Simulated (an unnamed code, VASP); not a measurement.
# Two plane-wave programs on InP

The input POSCAR:

```
InP
1.0
    0.0036631250      2.9305000000      2.9305000000
    2.9305000000      0.0036631250      2.9305000000
    2.9341631250      2.9341631250      0.0000000000
In P
1 1
Direct
    0.0000000000      0.0000000000      0.0000000000
    0.7500000000      0.7500000000      0.7500000000
```

The input INCAR.step1:

```
PREC = Accurate ; ENCUT = 520
ISMEAR = 0 ; SIGMA = 0.05
LREAL = F ; LASPH = T
NELM = 100 ; NBANDS = 16
GGA = PE ; ALGO = Normal
EDIFF = 1E-4 ; LWAVE = T
LCHARG = F
```

Contents of INCAR.step2:

```
PREC = Accurate ; ENCUT = 520
EDIFF = 1E-6 ; ISMEAR = 0
SIGMA = 0.05 ; LREAL = F
LASPH = T ; NELM = 100
ALGO = Normal ; ISIF = 2
LWAVE = F ; LCHARG = F
METAGGA = R2SCAN ; LMIXTAU = T
NBANDS = 16 ; ISTART = 1
```

KPOINTS

```
Automatic mesh
0
Gamma
  8 8 8
```

Input for the unnamed code:

```yaml
crystal:
  lattice:
    - [0.003663125, 2.9305, 2.9305]
    - [2.9305, 0.003663125, 2.9305]
    - [2.934163125, 2.934163125, 0.0]
  atoms:
    - { symbol: In, position: [0.0, 0.0, 0.0] }
    - { symbol: P, position: [0.75, 0.75, 0.75] }
basis:
  ecutwfc: 500
kpoints:
  mp_grid: { grid: [8, 8, 8] }
hamiltonian:
  xc: r2scan
scf:
  occupations: { method: gaussian, width: 0.05 }
output:
  forces: true
  stress: true
  eigenvalues: true
```

Change from the starting cell: strain +0.0025 x Voigt [0, 0, 0, 0, 0, 1], atoms carried along.

Alike in both runs: task single point; functional r2SCAN; k mesh 8 × 8 × 8; occupations gaussian, width 0.05 eV; no spin polarisation.

```csv
,VASP,unnamed code
version,VASP 6.6.1,unnamed code
potentials or method,"VASP PAW PBE potentials, release 64 (In_d, P), cutoff 520 eV","scalar-relativistic, plane waves, PAW"
valence electrons in the cell,18,18
```

VASP gave:

* gap on the k mesh at the Fermi level (eV): 1.17
* least direct gap on the mesh (eV): 1.17
* pressure (GPa): 1.6
* traceless stress, the component that is largest in VASP (GPa): -0.19
* rms of the force components (eV/Å): 0.012

**Question.** Which values does the unnamed code return?

**Answer.** gap on the k mesh at the Fermi level (eV): 1.16; least direct gap on the mesh (eV): 1.16; pressure (GPa): 1.7; traceless stress, the component that is largest in VASP (GPa): -0.19; rms of the force components (eV/Å): 0.012.

VASP's potentials were made for PBE, not for r2SCAN. Atom by atom the forces differ by 0.000 eV/Å (rms over components). The functional is the same, so the differences come from potentials, cutoffs and numerics.

Run times:

|  | unnamed code | VASP |
| --- | --- | --- |
| wall time | 20 s | not given |
| run on | 1 thread | 1 core |
| processor | AMD EPYC (Zen 3) | Intel Xeon Platinum 8259CL (Skylake/Cascade Lake) |
| launch command | `dft run input.yaml --threads 1 --pin off --max-ram 2560MiB --backend cpu --events-out ev --progress --plain --runs-dir out` | `mpirun -np 1 vasp_std > vasp.out` |

Each run was timed once on a host shared with other jobs, which can slow it. A run may also have computed things that aren't shown. The unnamed code was a development build. These times show the scale of the cost.
